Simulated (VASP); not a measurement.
# HfSi2B4 (I4/mmm) in VASP: further runs

Runs on HfSi2B4. Level: PBE. Tasks: single point, relaxation of cell and atoms.

Everything below comes from runs of VASP 6.6.1. Logs are shortened: lines on timing, memory, paths and dates and some standing lists are left out, and cuts for length are marked.

**1. The cell of the first run**

Symmetry: I4/mmm, No. 139, tetragonal system. Conventional cell: a = 4.370 Å, b = 4.370 Å, c = 10.971 Å, α = 90.00°, β = 90.00°, γ = 90.00°. Hf (site symmetry 4/mmm) has 6 B at 2.19 to 2.34 Å within 2.9 Å. Si (site symmetry 4mm) has 5 B at 1.98 to 2.48 Å and 1 Si at 2.33 Å within 2.6 Å. Within 2.6 Å of B (site symmetry 4mm) lie 1 Si at 1.98 Å and 1 Hf at 2.34 Å. Within 2.9 Å of B (site symmetry mmm) lie 2 Hf at 2.19 Å and 4 Si at 2.48 Å.

The cell was generated, and may not be a known phase.

**2. Single point, PBE**

INCAR reads:

```
SYSTEM = HfSi2B4
ALGO = Normal
EDIFF = 1E-6
ENCUT = 500
GGA = PE
GGA_COMPAT = .False.
ISIF = 2
ISMEAR = 0
LASPH = .True.
LCHARG = .False.
LREAL = .False.
LWAVE = .False.
NBANDS = 24
NELM = 120
PREC = Accurate
SIGMA = 0.2
```

KPOINTS reads:

```
k-points
0
Gamma
  6 6 6
  0 0 0
```

POSCAR reads:

```
HfSi2B4
1.0
   -2.1850728822      2.1850728822      5.4853413485
    2.1850728822     -2.1850728822      5.4853413485
    2.1850728822      2.1850728822     -5.4853413485
Hf Si B
1 2 4
Direct
    0.0000000000      0.0000000000      0.0000000000
    0.3937677772      0.3937677772      0.0000000000
    0.6062322228      0.6062322228      0.0000000000
    0.2132775015      0.2132775015      0.0000000000
    0.7867224985      0.7867224985      0.0000000000
    0.5000000000      0.0000000000      0.5000000000
    0.0000000000      0.5000000000      0.5000000000
```

Potentials or basis: VASP PAW PBE potentials, release 64 (Hf_pv, Si, B).

Launch:

```bash
cat potpaw_PBE.64/Hf_pv/POTCAR potpaw_PBE.64/Si/POTCAR potpaw_PBE.64/B/POTCAR > POTCAR
mpirun -np 1 vasp_std > vasp.out
```

OUTCAR:

```text
SYSTEM = HfSi2B4
   EDIFF = 1E-6
   ENCUT = 500
   GGA = PE
   ISIF = 2
   ISMEAR = 0
   LASPH = .True.
   LREAL = .False.
   NELM = 120
   PREC = Accurate

 ion  position               nearest neighbor table
   1  0.000  0.000  0.000-   6 2.19   7 2.19   7 2.19   6 2.19   4 2.34   5 2.34   3 3.30   2 3.30
                             3 3.30   2 3.30   3 3.30   2 3.30   3 3.30   2 3.30
   2  0.394  0.394  0.000-   4 1.98   3 2.33   7 2.48   6 2.48   6 2.48   7 2.48   1 3.30   1 3.30
                             1 3.30   1 3.30
   3  0.606  0.606  0.000-   5 1.98   2 2.33   6 2.48   7 2.48   6 2.48   7 2.48   1 3.30   1 3.30
                             1 3.30   1 3.30
   4  0.213  0.213  0.000-   2 1.98   1 2.34
   5  0.787  0.787  0.000-   3 1.98   1 2.34
   6  0.500  0.000  0.500-   1 2.19   1 2.19   2 2.48   3 2.48   2 2.48   3 2.48
   7  0.000  0.500  0.500-   1 2.19   1 2.19   2 2.48   3 2.48   3 2.48   2 2.48

  LATTYP: Found a body centered tetragonal cell.
 ALAT       =     4.3701457644
 C/A-ratio  =     2.5103699713

  Lattice vectors:

 A1 = (  -2.1850728822,   2.1850728822,   5.4853413485)
 A2 = (   2.1850728822,  -2.1850728822,   5.4853413485)
 A3 = (   2.1850728822,   2.1850728822,  -5.4853413485)

Analysis of symmetry for initial positions (statically):
=====================================================================
 Subroutine PRICEL returns:
 Original cell was already a primitive cell.

 Routine SETGRP: Setting up the symmetry group for a
 body centered tetragonal supercell.

 Subroutine GETGRP returns: Found 16 space group operations
 (whereof 16 operations were pure point group operations)
 out of a pool of 16 trial point group operations.

The static configuration has the point symmetry D_4h.

Analysis of symmetry for dynamics (positions and initial velocities):
=====================================================================
 Subroutine PRICEL returns:
 Original cell was already a primitive cell.

 Routine SETGRP: Setting up the symmetry group for a
 body centered tetragonal supercell.

 Subroutine GETGRP returns: Found 16 space group operations
 (whereof 16 operations were pure point group operations)
 out of a pool of 16 trial point group operations.

The dynamic configuration has the point symmetry D_4h.

 Subroutine INISYM returns: Found 16 space group operations
 (whereof 16 operations are pure point group operations),
 and found     1 'primitive' translations

----------------------------------------------------------------------------------------

                                     Primitive cell

  volume of cell :     104.7600

  direct lattice vectors                    reciprocal lattice vectors
    -2.185072882  2.185072882  5.485341349     0.000000000  0.228825319  0.091152030
     2.185072882 -2.185072882  5.485341349     0.228825319  0.000000000  0.091152030
     2.185072882  2.185072882 -5.485341349     0.228825319  0.228825319  0.000000000

  length of vectors
     6.295876167  6.295876167  6.295876167     0.246312240  0.246312240  0.323607870

  position of ions in fractional coordinates (direct lattice)
     0.000000000  0.000000000  0.000000000
     0.393767777  0.393767777  0.000000000
     0.606232223  0.606232223  0.000000000
     0.213277502  0.213277502  0.000000000
     0.786722498  0.786722498  0.000000000
     0.500000000  0.000000000  0.500000000
     0.000000000  0.500000000  0.500000000

  ion indices of the primitive-cell ions
   primitive index   ion index
                 1           1
                 2           2
                 3           3
                 4           4
                 5           5
                 6           6
                 7           7

----------------------------------------------------------------------------------------

 KPOINTS: k-points

Automatic generation of k-mesh.
 Grid dimensions read from file:
 generate k-points for:    6    6    6

 Generating k-lattice:

  Cartesian coordinates                     Fractional coordinates (reciprocal lattice)
     0.000000000  0.038137553  0.015192005     0.166666667 -0.000000000  0.000000000
     0.038137553  0.000000000  0.015192005    -0.000000000  0.166666667  0.000000000
     0.038137553  0.038137553  0.000000000     0.000000000  0.000000000  0.166666667

  Length of vectors
     0.041052040  0.041052040  0.053934645

  Shift w.r.t. Gamma in fractional coordinates (k-lattice)
     0.000000000  0.000000000  0.000000000

 Subroutine IBZKPT returns following result:
 ===========================================

 Found     30 irreducible k-points:

 Following reciprocal coordinates:
            Coordinates               Weight
  0.000000  0.000000  0.000000      1.000000
  0.166667 -0.000000  0.000000      8.000000
  0.333333  0.000000 -0.000000      8.000000
  0.500000  0.000000 -0.000000      4.000000
  0.166667  0.166667 -0.000000      8.000000
  0.333333  0.166667 -0.000000     16.000000
[... 16 lines left out ...]
 -0.333333 -0.333333  0.166667      8.000000
 -0.166667 -0.333333  0.166667      8.000000
 [... further k-points ...]
   k-points           NKPTS =     30   k-points in BZ     NKDIM =     30   number of bands    NBANDS=     24
   number of dos      NEDOS =    301   number of ions     NIONS =      7
   total plane-waves  NPLWV = 110592
   dimension x,y,z NGX =    48 NGY =   48 NGZ =   48
   dimension x,y,z NGXF=    96 NGYF=   96 NGZF=   96
   ions per type =               1   2   4
   NGX,Y,Z   is equivalent  to a cutoff of  12.67, 12.67, 12.67 a.u.
   NGXF,Y,Z  is equivalent  to a cutoff of  25.35, 25.35, 25.35 a.u.
 SYSTEM =  HfSi2B4
   PREC   = accura    normal or accurate (medium, high low for compatibility)
   ISTART =      0    job   : 0-new  1-cont  2-samecut
   ICHARG =      2    charge: 1-file 2-atom 10-const
   ISPIN  =      1    spin polarized calculation?
   LNONCOLLINEAR =      F non collinear calculations
   LSORBIT =      F    spin-orbit coupling
   LASPH  =      T    aspherical Exc in radial PAW
   ENCUT  =  500.0 eV  36.75 Ry    6.06 a.u.  11.48 11.48 11.48*2*pi/ulx,y,z
   NELM   =    120;   NELMIN=  2; NELMDL= -5     # of ELM steps
   EDIFF  = 0.1E-05   stopping-criterion for ELM
   LREAL  =      F    real-space projection
[... 7 lines left out ...]
   TEBEG  =    0.0;   TEEND  =   0.0 temperature during run
   PSTRESS=    0.0 pullay stress
   NELECT =      30.0000    total number of electrons
   NUPDOWN=      -1.0000    fix difference up-down
   EMIN   =  10.00;   EMAX   =-10.00  energy-range for DOS
   EFERMI =   0.00;   METHOD = LEGACY
   ISMEAR =     0;   SIGMA  =   0.20  broadening in eV -4-tet -1-fermi 0-gaus
   EFERMI_NEDOS =   21; number of points for ismear=-14 and -15
   IALGO  =     38    algorithm
   IMIX   =      4    mixing-type and parameters
     AMIX     =   0.40;   BMIX     =  1.00
     AMIX_MAG =   1.60;   BMIX_MAG =  1.00
  volume/ion in A,a.u.               =      14.97       100.99
  Fermi-wavevector in a.u.,A,eV,Ry     =   1.079071  2.039149 15.842550  1.164395
  Thomas-Fermi vector in A             =   2.215027
   LORBIT       =      0    0 simple, 1 ext, 2 COOP (PROOUT), +10 PAW based schemes
   GGA     = PE    functional components
   LHFCALC =     F    Hartree Fock is set to
   AEXX    =    0.0000 exact exchange contribution
   IVDW    =     0    specifies the selected vdW correction
   LEPSILON=     F    determine dielectric tensor
   LRPA    =     F    only Hartree local field effects (RPA)
 non-spin polarized calculation
 Gauss-broadening in eV      SIGMA  =   0.20
  energy-cutoff  :      500.00
  volume of cell :      104.76
 maximum number of plane-waves:      2679
 NGX is ok and might be reduce to    48

 number of electron      30.0000000 magnetization

 Free energy of the ion-electron system (eV)
  ---------------------------------------------------
  ext. energy  EPLUGINS =         0.00000000
  ---------------------------------------------------
  free energy    TOTEN  =       -37.63957642 eV

  energy without entropy =      -37.58552382  energy(sigma->0) =      -37.61255012

 E-fermi :   4.5052     XC(G=0): -10.1518

 val. band max:        4.5044196678   @ k =  -0.3333   0.3333   0.3333
 cond. band min:       4.5088824867   @ k =   0.3333   0.3333  -0.0000
 fundamental gap:      0.0044628189
 Fermi energy:         4.5052316320

 k-point     1 :       0.0000    0.0000    0.0000
  band No.  band energies     occupation
      1     -25.1374      2.00000
      2     -25.1374      2.00000
      3     -24.9141      2.00000
      4      -7.6607      2.00000
      5      -3.2682      2.00000
      6      -2.9384      2.00000
[... 16 lines left out ...]
     23       8.0973      0.00000
     24       9.2873      0.00000

 k-point     2 :       0.1667   -0.0000    0.0000
  band No.  band energies     occupation
      1     -25.1398      2.00000
      2     -25.1366      2.00000
      3     -24.9135      2.00000
      4      -7.4501      2.00000
      5      -3.5258      2.00000
      6      -2.5990      2.00000
[... 16 lines left out ...]
     23       8.1810      0.00000
     24       8.4041      0.00000

 k-point     3 :       0.3333    0.0000   -0.0000
  band No.  band energies     occupation
      1     -25.1445      2.00000
      2     -25.1351      2.00000
      3     -24.9122      2.00000
      4      -6.8890      2.00000
      5      -3.8724      2.00000
      6      -3.2995      2.00000
[... 16 lines left out ...]
     23       8.3165      0.00000
     24       9.0026      0.00000
[... 514 lines left out ...]
 k-point    23 :      -0.3333   -0.3333    0.1667
  band No.  band energies     occupation
      1     -25.1392      2.00000
      2     -25.1387      2.00000
      3     -24.9130      2.00000
      4      -7.0710      2.00000
      5      -4.4852      2.00000
      6      -2.3394      2.00000
[... 16 lines left out ...]
     23       7.8889      0.00000
     24       8.7804      0.00000

 k-point    24 :      -0.1667   -0.3333    0.1667
  band No.  band energies     occupation
      1     -25.1398      2.00000
      2     -25.1366      2.00000
      3     -24.9136      2.00000
      4      -7.3268      2.00000
      5      -4.3153      2.00000
      6      -2.3304      2.00000
[... 16 lines left out ...]
     23       7.6030      0.00000
     24       9.0432      0.00000

 [... further k-points ...]

------------------------ aborting loop because EDIFF is reached ----------------------------------------

  FORCE on cell =-STRESS in cart. coord.  units (eV):
  Direction    XX          YY          ZZ          XY          YZ          ZX
  --------------------------------------------------------------------------------------
  -------------------------------------------------------------------------------------
  Total        0.4230947      0.4230947      0.1757106      0.0000000     -0.0000000      0.0000000
  in kB        6.4707210      6.4707210      2.6872802      0.0000000     -0.0000000      0.0000000
  external PRESSURE =       5.2095741 kB  Pullay stress =       0.0000000 kB

 VOLUME and BASIS-vectors are now :
 -----------------------------------------------------------------------------
  energy-cutoff  :      500.00
  volume of cell :      104.76
      direct lattice vectors                 reciprocal lattice vectors
    -2.185072882  2.185072882  5.485341349     0.000000000  0.228825319  0.091152030
     2.185072882 -2.185072882  5.485341349     0.228825319  0.000000000  0.091152030
     2.185072882  2.185072882 -5.485341349     0.228825319  0.228825319  0.000000000

 POSITION                                       TOTAL-FORCE (eV/Angst)
 -----------------------------------------------------------------------------------
      0.00000      0.00000      0.00000        -0.000000     -0.000000      0.000000
      0.00000      0.00000      4.31990         0.000000      0.000000     -0.010923
      0.00000      0.00000      6.65078        -0.000000     -0.000000      0.010923
      0.00000      0.00000      2.33980        -0.000000     -0.000000      0.090567
      0.00000      0.00000      8.63088         0.000000      0.000000     -0.090567
      0.00000      2.18507      0.00000        -0.000000     -0.000000     -0.000000
      2.18507      0.00000      0.00000        -0.000000     -0.000000     -0.000000
 -----------------------------------------------------------------------------------
    total drift:                                0.000000     -0.000000     -0.000000

  FREE ENERGIE OF THE ION-ELECTRON SYSTEM (eV)
  ---------------------------------------------------
  free  energy   TOTEN  =       -37.6395764177 eV

  energy  without entropy=      -37.5855238189  energy(sigma->0) =      -37.61255012
```

Wall time 80 s (1 thread of Intel Xeon 8481C, shared host); peak memory 0.36 GiB.

What came out:

```yaml
Free_energy: -37.6396 eV
Pressure: 0.5 GPa
Largest_force: 0.091 eV/Å
Band_gap_on_the_k_mesh: zero (bands 15 and 16 overlap by 0.91 eV)
```

Forces in eV/Å, atoms in the order of the input:
```
Hf   0.000  0.000  0.000
Si   0.000  0.000 -0.011
Si   0.000  0.000  0.011
B    0.000  0.000  0.091
B    0.000  0.000 -0.091
B    0.000  0.000  0.000
B    0.000  0.000  0.000
```

Caveat: spin-orbit coupling is left out, which moves the levels of the heavy elements.

**3. Relaxation of cell and atoms, PBE**

This run uses another cell than the first one, of 11.01 Å³/atom.

INCAR reads:

```
PREC = Accurate ; ENCUT = 500
EDIFF = 1E-7 ; ISMEAR = 0
SIGMA = 0.2 ; LREAL = F
LASPH = T ; NELM = 120
ALGO = Normal ; ISIF = 3
LWAVE = F ; LCHARG = F
GGA = PE ; IBRION = 2
NSW = 36 ; EDIFFG = -0.08
GGA_COMPAT = F ; NELMIN = 4
```

KPOINTS reads:

```
Automatic mesh
0
Gamma
  5 5 5
```

POSCAR reads:

```
HfSi2B4
1.0
   -2.3378757000      2.3378757000      3.5259411500
    2.3378757000     -2.3378757000      3.5259411500
    2.3378757000      2.3378757000     -3.5259411500
Hf Si B
1 2 4
Direct
    0.5000000000      0.5000000000      0.0000000000
    0.7901818100      0.7901818100      0.0000000000
    0.2098181900      0.2098181900      0.0000000000
    0.7500000000      0.2500000000      0.5000000000
    0.2500000000      0.7500000000      0.5000000000
    0.5000000000      0.0000000000      0.5000000000
    0.0000000000      0.5000000000      0.5000000000
```

Potentials or basis: VASP PAW PBE potentials, release 64 (Hf_pv, Si, B).

Launch:

```bash
cat potpaw_PBE.64/Hf_pv/POTCAR potpaw_PBE.64/Si/POTCAR potpaw_PBE.64/B/POTCAR > POTCAR
mpirun -np 1 vasp_std > vasp.out
```

It took 3.4 min on 1 thread of Intel Xeon (Emerald Rapids), shared host; peak memory 0.23 GiB.

Results (log left out):

| Property | Result |
| --- | --- |
| Free energy | -44.3953 eV |
| Relaxed volume | 11.35 Å³/atom |
| Relaxed cell | a = 4.858 Å, b = 4.858 Å, c = 4.858 Å, α = 121.27°, β = 121.27°, γ = 87.81° |
| Space group after relaxing (to 0.1 Å) | I4/mmm (No. 139) |
| Energy gained by relaxing | 826.7 meV/atom |
| Ionic steps | 13 |
| Pressure after relaxing | -0.3 GPa |
| Largest force after relaxing | 0.008 eV/Å |
| Band gap on the k mesh | zero (bands 15 and 16 overlap by 3.09 eV) |

Forces on the atoms (eV/Å):
```
Hf   0.000  0.000  0.000
Si   0.000  0.000 -0.008
Si   0.000  0.000  0.008
B    0.000  0.000  0.000
B    0.000  0.000  0.000
B    0.000  0.000  0.000
B    0.000  0.000  0.000
```

Stress tensor (GPa, compression positive):
```
-0.17  0.00  0.00
 0.00 -0.17  0.00
 0.00  0.00 -0.63
```

The path:
```csv
step,energy change (eV),largest force (eV/Å),pressure (GPa),volume (Å³)
1,0.0000,12.0968,19.29,77.09
2,-2.2198,4.0425,-17.64,92.28
3,-4.2817,1.9902,-15.14,85.16
4,-4.3101,2.4224,-14.08,84.58
5,-4.4817,11.1595,13.48,76.43
6,-5.6393,1.1606,-3.72,79.67
7,-5.6420,1.3495,-3.33,79.56
8,-5.6953,1.6101,4.73,77.64
9,-5.7800,0.2496,0.79,78.47
10,-5.7800,0.2847,0.89,78.45
11,-5.7846,0.2648,0.98,78.93
12,-5.7857,0.0945,0.95,78.79
13,-5.7870,0.0079,-0.33,79.45
```

Final structure:
```cif
data_structure
_symmetry_space_group_name_H-M 'P 1'
_symmetry_Int_Tables_number 1
_cell_length_a 4.8580
_cell_length_b 4.8580
_cell_length_c 4.8580
_cell_angle_alpha 121.274
_cell_angle_beta 121.274
_cell_angle_gamma 87.807
_cell_volume 79.45
loop_
_atom_site_label
_atom_site_type_symbol
_atom_site_fract_x
_atom_site_fract_y
_atom_site_fract_z
_atom_site_occupancy
Hf1 Hf 0.50000 0.50000 0.00000 1
Si1 Si 0.85017 0.85017 0.00000 1
Si2 Si 0.14983 0.14983 0.00000 1
B1 B 0.75000 0.25000 0.50000 1
B2 B 0.25000 0.75000 0.50000 1
B3 B 0.50000 0.00000 0.50000 1
B4 B 0.00000 0.50000 0.50000 1
```

Levels at points of the mesh, in eV from the Fermi level:
| k point | band 13 | band 14 | band 15 | band 16 | band 17 | band 18 |
| --- | --- | --- | --- | --- | --- | --- |
| (0.00, 0.00, 0.00) | -4.66 | -3.52 | -1.59 | -1.59 | -0.35 | 2.70 |

Caveat: spin-orbit coupling is left out, which moves the levels of the heavy elements.

[end of part 1 of 2]

The gap in the log of VASP goes by the Fermi energy; the results here count the filled bands.